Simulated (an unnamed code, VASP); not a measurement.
## One calculation of Fe, two programs

```
Fe
1.0
     2.54092    0.00000    0.00000
    -1.27046    2.20050    0.00000
     0.00000    0.00000    4.38406
Fe
2
Direct
  0.33333 0.66667 0.25000
  0.66667 0.33333 0.75000
```

Alike in both runs: functional r2SCAN; k mesh 18 × 18 × 10; occupations gaussian, width 0.1 eV; collinear spin.

The unnamed code relaxed the structure, and its values are those at the end. VASP's run is a single point on that final structure, the one shown.

```csv
,VASP,unnamed code
version,VASP 6.6.1,unnamed code
potentials or method,"VASP PAW PBE potentials, release 64 (Fe)","scalar-relativistic, plane waves, PAW"
plane-wave cutoff (eV),520,500
valence electrons in the cell,16,32
```

```csv
,VASP,unnamed code,unnamed code less VASP
gap on the k mesh at the Fermi level (eV),none,none,-
pressure (GPa),-0.3,0.0,+0.36
net moment per atom (μB),2.81,2.82,+0.004
size of the moment on the site where the two differ most (μB),2.86,2.92,+0.061
```

VASP's potentials were made for PBE, not for r2SCAN. Site moments also hang on the region over which each program counts them. A gap of «none» marks a metal or a gap that the smearing closes. The functional is the same, so the differences come from potentials, cutoffs and numerics. VASP's potentials hold 16 valence electrons a cell and the unnamed code's 32, so a difference there can come from the potentials and not from the codes.

Time and hardware:

- unnamed code: 57 s of wall time on 1 thread of an AMD EPYC 9R45 (Zen 5), started by `dft run input.yaml --threads 1 --pin off --max-ram 2560MiB --backend cpu --events-out ev --progress --plain --runs-dir out`.

Each run was timed once on a host shared with other jobs, which can slow it. The unnamed code's time covers its whole relaxation, of 4 steps. The unnamed code was a development build.
